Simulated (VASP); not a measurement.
A run of VASP 6.6.1 is set up as follows.

The input INCAR:

```
  ALGO = Normal
  EDIFF = 1E-7
  EDIFFG = -0.002
  ENCUT = 500
  GGA = PE
  GGA_COMPAT = False
  IBRION = 2
  ISIF = 3
  ISMEAR = 0
  LASPH = True
  LCHARG = False
  LREAL = False
  LWAVE = False
  NELM = 120
  NELMIN = 4
  NSW = 100
  PREC = Accurate
  SIGMA = 0.02
```

Contents of KPOINTS:

```
k-points
0
Gamma
  10 10 10
```

Contents of POSCAR:

```
InP
1.0
    0.0000000000      2.9799785036      2.9799785036
    2.9799785036      0.0000000000      2.9799785036
    2.9799785036      2.9799785036      0.0000000000
In P
1 1
Direct
    0.0000000000      0.0000000000      0.0000000000
    0.2500000000      0.2500000000      0.2500000000
```

Potentials or basis: VASP PAW PBE potentials, release 64 (In_d, P).

Run with:

```sh
$ cat potpaw_PBE.64/In_d/POTCAR potpaw_PBE.64/P/POTCAR > POTCAR
$ mpirun -np 1 vasp_std > vasp.out
```

Q: Predict the space group after relaxing (to 0.1 Å).

A: F-43m (No. 216).

Q: Predict the relaxed cell.

A: a = 4.213 Å, b = 4.213 Å, c = 4.213 Å, α = 60.00°, β = 60.00°, γ = 60.00°.

Q: Estimate the band gap on the k mesh.

A: 0.44 eV.

Final structure:
```
In P
1.0
     0.00000    2.97895    2.97895
     2.97895    0.00000    2.97895
     2.97895    2.97895    0.00000
In P
1 1
Direct
  0.00000 0.00000 0.00000
  0.25000 0.25000 0.25000
```

Caveat: semilocal functionals underestimate gaps, and a narrow one can read as zero; spin-orbit coupling is left out, which moves the levels of the heavy elements.

Timing: the PBE cell relaxation behind this (2 atoms in its input) took 43 s on one MPI rank of Intel Xeon 8481C. The host was shared with other jobs.
